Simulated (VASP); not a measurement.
# Al3C in VASP: single point with PBE

Aim: the single point of Al3C with PBE.

Everything below comes from runs of VASP 6.6.1. Logs are shortened: lines on timing, memory, paths and dates and some standing lists are left out, and cuts for length are marked.

## Step 1: The cell of the first run

The cell holds a slab with vacuum, 4 atoms: a = 2.857 Å, b = 2.857 Å, c = 21.601 Å, α = 90.00°, β = 90.00°, γ = 120.00°.

## Step 2: Single point, PBE, collinear spin

INCAR

```
ALGO = Normal
DIPOL = 0.5 0.5 0.334
EDIFF = 1E-6
ENCUT = 520
GGA = PE
GGA_COMPAT = F
IDIPOL = 3
ISIF = 2
ISMEAR = 0
ISPIN = 2
LASPH = T
LCHARG = T
LDIPOL = T
LELF = T
LORBIT = 11
LREAL = F
LVACPOTAV = T
LVHAR = T
LWAVE = F
MAGMOM = 0 0 0 2
NBANDS = 18
NELM = 200
NELMDL = -8
PREC = Accurate
SIGMA = 0.1
```

KPOINTS

```
k-points
0
Gamma
  9 9 1
```

POSCAR

```
Al3C
1.0
    2.8567582918      0.0000000000      0.0000000000
   -1.4283791459      2.4740252532      0.0000000000
    0.0000000000      0.0000000000     21.6013782090
Al C
3 1
Direct
    0.6666666667      0.3333333333      0.1851733700
    0.3333333333      0.6666666667      0.2916813796
    0.0000000000      0.0000000000      0.3981865474
    0.2222222222     -0.2222222222      0.4620713601
```

Potentials or basis: VASP PAW PBE potentials, release 64 (Al, C).

Run with:

```sh
$ cat potpaw_PBE.64/Al/POTCAR potpaw_PBE.64/C/POTCAR > POTCAR
$ mpirun -np 1 vasp_std > vasp.out
```

OUTCAR:

```text
EDIFF = 1E-6
   ENCUT = 520
   GGA = PE
   ISIF = 2
   ISMEAR = 0
   ISPIN = 2
   LASPH = T
   LORBIT = 11
   LREAL = F
   NELM = 200
   NELMDL = -8
   PREC = Accurate

 ion  position               nearest neighbor table
   1  0.667  0.333  0.185-   2 2.83   2 2.83   2 2.83
   2  0.333  0.667  0.292-   3 2.83   3 2.83   3 2.83   1 2.83   1 2.83   1 2.83
   3  0.000  0.000  0.398-   4 1.76   4 2.42   4 2.42   2 2.83   2 2.83   2 2.83
   4  0.222  0.778  0.462-   3 1.76   3 2.42   3 2.42

  LATTYP: Found a hexagonal cell.
 ALAT       =     2.8567582918
 C/A-ratio  =     7.5615001350

  Lattice vectors:

 A1 = (   2.8567582918,   0.0000000000,   0.0000000000)
 A2 = (  -1.4283791459,   2.4740252532,   0.0000000000)
 A3 = (   0.0000000000,   0.0000000000,  21.6013782090)

Analysis of symmetry for initial positions (statically):
=====================================================================
 Subroutine PRICEL returns:
 Original cell was already a primitive cell.

 Routine SETGRP: Setting up the symmetry group for a
 hexagonal supercell.

 Subroutine GETGRP returns: Found  2 space group operations
 (whereof  2 operations were pure point group operations)
 out of a pool of 24 trial point group operations.

The static configuration has the point symmetry C_1h.

Analysis of symmetry for dynamics (positions and initial velocities):
=====================================================================
 Subroutine PRICEL returns:
 Original cell was already a primitive cell.

 Routine SETGRP: Setting up the symmetry group for a
 hexagonal supercell.

 Subroutine GETGRP returns: Found  2 space group operations
 (whereof  2 operations were pure point group operations)
 out of a pool of 24 trial point group operations.

The dynamic configuration has the point symmetry C_1h.

Analysis of structural, dynamic, and magnetic symmetry:
=====================================================================
 Subroutine PRICEL returns:
 Original cell was already a primitive cell.

 Routine SETGRP: Setting up the symmetry group for a
 hexagonal supercell.

 Subroutine GETGRP returns: Found  2 space group operations
 (whereof  2 operations were pure point group operations)
 out of a pool of 24 trial point group operations.

The overall configuration has the point symmetry C_1h.

 Subroutine INISYM returns: Found  2 space group operations
 (whereof  2 operations are pure point group operations),
 and found     1 'primitive' translations

----------------------------------------------------------------------------------------

                                     Primitive cell

  volume of cell :     152.6719

  direct lattice vectors                    reciprocal lattice vectors
     2.856758292  0.000000000  0.000000000     0.350047116  0.202099796  0.000000000
    -1.428379146  2.474025253  0.000000000     0.000000000  0.404199593  0.000000000
     0.000000000  0.000000000 21.601378209     0.000000000  0.000000000  0.046293343

  length of vectors
     2.856758292  2.856758292 21.601378209     0.404199593  0.404199593  0.046293343

  position of ions in fractional coordinates (direct lattice)
     0.666666667  0.333333333  0.185173370
     0.333333333  0.666666667  0.291681380
     0.000000000  0.000000000  0.398186547
     0.222222222  0.777777778  0.462071360

  ion indices of the primitive-cell ions
   primitive index   ion index
                 1           1
                 2           2
                 3           3
                 4           4

----------------------------------------------------------------------------------------

 KPOINTS: k-points

Automatic generation of k-mesh.
 Grid dimensions read from file:
 generate k-points for:    9    9    1

 Generating k-lattice:

  Cartesian coordinates                     Fractional coordinates (reciprocal lattice)
     0.038894124  0.022455533  0.000000000     0.111111111  0.000000000  0.000000000
     0.000000000  0.044911066  0.000000000     0.000000000  0.111111111  0.000000000
     0.000000000  0.000000000  0.046293343     0.000000000  0.000000000  1.000000000

  Length of vectors
     0.044911066  0.044911066  0.046293343

  Shift w.r.t. Gamma in fractional coordinates (k-lattice)
     0.000000000  0.000000000  0.000000000

 Subroutine IBZKPT returns following result:
 ===========================================

 Found     25 irreducible k-points:

 Following reciprocal coordinates:
            Coordinates               Weight
  0.000000  0.000000  0.000000      1.000000
  0.111111 -0.000000  0.000000      4.000000
 -0.111111  0.111111  0.000000      2.000000
  0.222222 -0.000000  0.000000      4.000000
 -0.222222  0.222222  0.000000      2.000000
  0.333333 -0.000000  0.000000      4.000000
[... 16 lines left out ...]
 -0.222222 -0.444444  0.000000      4.000000
  0.444444  0.333333  0.000000      4.000000
   k-points           NKPTS =     25   k-points in BZ     NKDIM =     25   number of bands    NBANDS=     18
   number of dos      NEDOS =    301   number of ions     NIONS =      4
   total plane-waves  NPLWV =  93312
   dimension x,y,z NGX =    24 NGY =   24 NGZ =  162
   dimension x,y,z NGXF=    48 NGYF=   48 NGZF=  324
   ions per type =               3   1
   NGX,Y,Z   is equivalent  to a cutoff of  13.97, 13.97, 12.47 a.u.
   NGXF,Y,Z  is equivalent  to a cutoff of  27.93, 27.93, 24.94 a.u.
 SYSTEM =  unknown system
   PREC   = accura    normal or accurate (medium, high low for compatibility)
   ISTART =      0    job   : 0-new  1-cont  2-samecut
   ICHARG =      2    charge: 1-file 2-atom 10-const
   ISPIN  =      2    spin polarized calculation?
   LNONCOLLINEAR =      F non collinear calculations
   LSORBIT =      F    spin-orbit coupling
   LASPH  =      T    aspherical Exc in radial PAW
   ENCUT  =  520.0 eV  38.22 Ry    6.18 a.u.   5.31  5.31 40.16*2*pi/ulx,y,z
   NELM   =    200;   NELMIN=  2; NELMDL= -8     # of ELM steps
   EDIFF  = 0.1E-05   stopping-criterion for ELM
   LREAL  =      F    real-space projection
   EDIFFG = 0.1E-04   stopping-criterion for IOM
   NSW    =      0    number of steps for IOM
   IBRION =     -1    ionic relax: 0-MD 1-quasi-New 2-CG
   NFREE  =      0    steps in history (QN), initial steepest desc. (CG)
   ISIF   =      2    stress and relaxation
   ISYM   =      2    0-nonsym 1-usesym 2-fastsym
   POTIM  = 0.5000    time-step for ionic-motion
   TEBEG  =    0.0;   TEEND  =   0.0 temperature during run
   PSTRESS=    0.0 pullay stress
   NELECT =      13.0000    total number of electrons
   NUPDOWN=      -1.0000    fix difference up-down
   EMIN   =  10.00;   EMAX   =-10.00  energy-range for DOS
   EFERMI =   0.00;   METHOD = LEGACY
   ISMEAR =     0;   SIGMA  =   0.10  broadening in eV -4-tet -1-fermi 0-gaus
   EFERMI_NEDOS =   21; number of points for ismear=-14 and -15
   IALGO  =     38    algorithm
   IMIX   =      4    mixing-type and parameters
     AMIX     =   0.40;   BMIX     =  1.00
     AMIX_MAG =   1.60;   BMIX_MAG =  1.00
  volume/ion in A,a.u.               =      38.17       257.57
  Fermi-wavevector in a.u.,A,eV,Ry     =   0.720227  1.361032  7.057714  0.518727
  Thomas-Fermi vector in A             =   1.809625
   LORBIT       =     11    0 simple, 1 ext, 2 COOP (PROOUT), +10 PAW based schemes
   GGA     = PE    functional components
   LHFCALC =     F    Hartree Fock is set to
   AEXX    =    0.0000 exact exchange contribution
   IVDW    =     0    specifies the selected vdW correction
   LEPSILON=     F    determine dielectric tensor
   LRPA    =     F    only Hartree local field effects (RPA)
 spin polarized calculation
 Gauss-broadening in eV      SIGMA  =   0.10
  energy-cutoff  :      520.00
  volume of cell :      152.67
 maximum number of plane-waves:      4139
 NGX is ok and might be reduce to    24

 number of electron      13.0000000 magnetization       0.3175191

 dipolmoment           0.000000      0.000000      0.120343 electrons x Angstroem

 Free energy of the ion-electron system (eV)
  ---------------------------------------------------
  ext. energy  EPLUGINS =         0.00000000
  ---------------------------------------------------
  free energy    TOTEN  =       -15.23863533 eV

  energy without entropy =      -15.22470881  energy(sigma->0) =      -15.23167207

 E-fermi :  -0.6810     XC(G=0):  -4.6591

 val. band max:       -0.6987851864   @ k =   0.2222   0.2222   0.0000
 cond. band min:      -0.6792215960   @ k =   0.3333  -0.0000   0.0000
 fundamental gap:      0.0195635904
 Fermi energy:        -0.6809911199

 spin component 1

 k-point     1 :       0.0000    0.0000    0.0000
  band No.  band energies     occupation
      1     -13.4629      1.00000
      2     -11.0646      1.00000
      3      -8.8061      1.00000
      4      -5.7550      1.00000
      5      -3.0178      1.00000
      6      -0.1568      0.00000
[... 10 lines left out ...]
     17      10.4329      0.00000
     18      10.4675      0.00000

 k-point     2 :       0.1111   -0.0000    0.0000
  band No.  band energies     occupation
      1     -13.2267      1.00000
      2     -10.7744      1.00000
      3      -8.5258      1.00000
      4      -5.4857      1.00000
      5      -2.7900      1.00000
      6      -0.1266      0.00000
[... 10 lines left out ...]
     17       8.9672      0.00000
     18       9.7033      0.00000

 k-point     3 :      -0.1111    0.1111    0.0000
  band No.  band energies     occupation
      1     -13.2254      1.00000
      2     -10.7744      1.00000
      3      -8.5254      1.00000
      4      -5.4847      1.00000
      5      -2.7959      1.00000
      6      -0.1847      0.00000
[... 412 lines left out ...]
 k-point    23 :      -0.2222   -0.4444    0.0000
  band No.  band energies     occupation
      1     -10.0989      1.00000
      2      -5.7884      1.00000
      3      -4.8469      1.00000
      4      -3.5098      1.00000
      5      -3.0992      1.00000
      6      -2.5350      1.00000
[... 10 lines left out ...]
     17       8.7001      0.00000
     18       9.4620      0.00000

 k-point    24 :       0.4444    0.3333    0.0000
  band No.  band energies     occupation
      1     -10.0797      1.00000
      2      -5.7948      1.00000
      3      -4.9304      1.00000
      4      -3.5634      1.00000
      5      -3.0415      1.00000
      6      -2.4241      1.00000
[... 10 lines left out ...]
     17       8.9586      0.00000
     18       9.4525      0.00000

 [... further k-points ...]

 spin component 2

 k-point     1 :       0.0000    0.0000    0.0000
  band No.  band energies     occupation
      1     -13.2515      1.00000
      2     -11.0236      1.00000
      3      -8.7543      1.00000
      4      -5.6854      1.00000
      5      -2.8562      1.00000
      6      -0.0142      0.00000
[... 10 lines left out ...]
     17      10.4868      0.00000
     18      10.5428      0.00000

 k-point     2 :       0.1111   -0.0000    0.0000
  band No.  band energies     occupation
      1     -13.0116      1.00000
      2     -10.7340      1.00000
      3      -8.4742      1.00000
      4      -5.4152      1.00000
      5      -2.6237      1.00000
      6       0.0730      0.00000
[... 10 lines left out ...]
     17       9.0054      0.00000
     18       9.7534      0.00000

 k-point     3 :      -0.1111    0.1111    0.0000
  band No.  band energies     occupation
      1     -13.0104      1.00000
      2     -10.7340      1.00000
      3      -8.4739      1.00000
      4      -5.4142      1.00000
      5      -2.6290      1.00000
      6       0.0489      0.00000
[... 412 lines left out ...]
 k-point    23 :      -0.2222   -0.4444    0.0000
  band No.  band energies     occupation
      1      -9.8062      1.00000
      2      -5.7412      1.00000
      3      -4.6978      1.00000
      4      -3.4495      1.00000
      5      -3.0144      1.00000
      6      -2.3251      1.00000
[... 10 lines left out ...]
     17       8.7475      0.00000
     18       9.5244      0.00000

 k-point    24 :       0.4444    0.3333    0.0000
  band No.  band energies     occupation
      1      -9.7896      1.00000
      2      -5.7431      1.00000
      3      -4.7577      1.00000
      4      -3.4952      1.00000
      5      -2.9479      1.00000
      6      -2.2521      1.00000
[... 10 lines left out ...]
     17       9.0046      0.00000
     18       9.5194      0.00000

 [... further k-points ...]
[... 5 lines left out ...]
  --------------------------------------------------------------------------------------
  -------------------------------------------------------------------------------------
  Total        1.0835947     -0.7906322      3.6391788     -1.6231281     -2.4918182      4.3159554
  in kB       11.3715161     -8.2970939     38.1904603    -17.0335159    -26.1497690     45.2927242
  external PRESSURE =      13.7549608 kB  Pullay stress =       0.0000000 kB

 VOLUME and BASIS-vectors are now :
 -----------------------------------------------------------------------------
  energy-cutoff  :      520.00
  volume of cell :      152.67
      direct lattice vectors                 reciprocal lattice vectors
     2.856758292  0.000000000  0.000000000     0.350047116  0.202099796  0.000000000
    -1.428379146  2.474025253  0.000000000     0.000000000  0.404199593  0.000000000
     0.000000000  0.000000000 21.601378209     0.000000000  0.000000000  0.046293343

 POSITION                                       TOTAL-FORCE (eV/Angst)
 -----------------------------------------------------------------------------------
      1.42838      0.82468      4.00000        -0.003622      0.002091     -0.189992
     -0.00000      1.64935      6.30072         0.019544     -0.011284      0.032669
      0.00000      0.00000      8.60138        -3.164041      1.826760     -1.899257
     -0.47613      1.92424      9.98138         3.148119     -1.817567      2.056581
 -----------------------------------------------------------------------------------
    total drift:                               -0.000067      0.000039      0.000011

  FREE ENERGIE OF THE ION-ELECTRON SYSTEM (eV)
  ---------------------------------------------------
  free  energy   TOTEN  =       -15.2386353273 eV

  energy  without entropy=      -15.2247088092  energy(sigma->0) =      -15.23167207

 vacuum level on the upper side and lower side of the slab         6.357         3.275

 total charge

# of ion       s       p       d       tot
------------------------------------------
    1        0.446   0.314   0.000   0.760
    2        0.426   0.346   0.000   0.773
    3        0.433   0.419   0.000   0.852
    4        1.019   1.162   0.000   2.181
--------------------------------------------------
tot          2.325   2.241   0.000   4.566

 magnetization (x)

# of ion       s       p       d       tot
------------------------------------------
    1        0.001   0.003   0.000   0.004
    2        0.000   0.002   0.000   0.003
    3        0.002   0.014   0.000   0.016
    4        0.013   0.131   0.000   0.145
--------------------------------------------------
tot          0.017   0.151   0.000   0.167
```

It took 12 min on 1 thread of Intel Xeon 8259CL, shared host; peak memory 0.41 GiB.

Results:

| Quantity | Value |
| --- | --- |
| Free energy | -15.2386 eV |
| Largest force | 4.177 eV/Å |
| Net moment | 0.32 μB per cell |
| Site moments | Al +0.00, +0.02 (each value once); C +0.14 μB |
| Valence electrons inside the program's atomic spheres | Al 0.76, 0.77, 0.85; C 2.18 |

Forces in eV/Å, atoms in the order of the input:
```
Al  -0.004  0.002 -0.190
Al   0.020 -0.011  0.033
Al  -3.164  1.827 -1.899
C    3.148 -1.818  2.057
```

Levels at points of the mesh, in eV from the Fermi level:
Spin up:
```tsv
k point	band 2	band 3	band 4	band 5	band 6	band 7	band 8	band 9	band 10	band 11
(0.00, 0.00, 0.00)	-10.38	-8.13	-5.07	-2.34	0.52	1.99	2.47	3.47	4.80	6.16
```
Spin down:
| k point | band 3 | band 4 | band 5 | band 6 | band 7 | band 8 | band 9 | band 10 |
| --- | --- | --- | --- | --- | --- | --- | --- | --- |
| (0.00, 0.00, 0.00) | -8.07 | -5.00 | -2.18 | 0.67 | 2.35 | 2.79 | 3.53 | 4.89 |

Caveat: a moment this small can come from the mesh or the smearing.
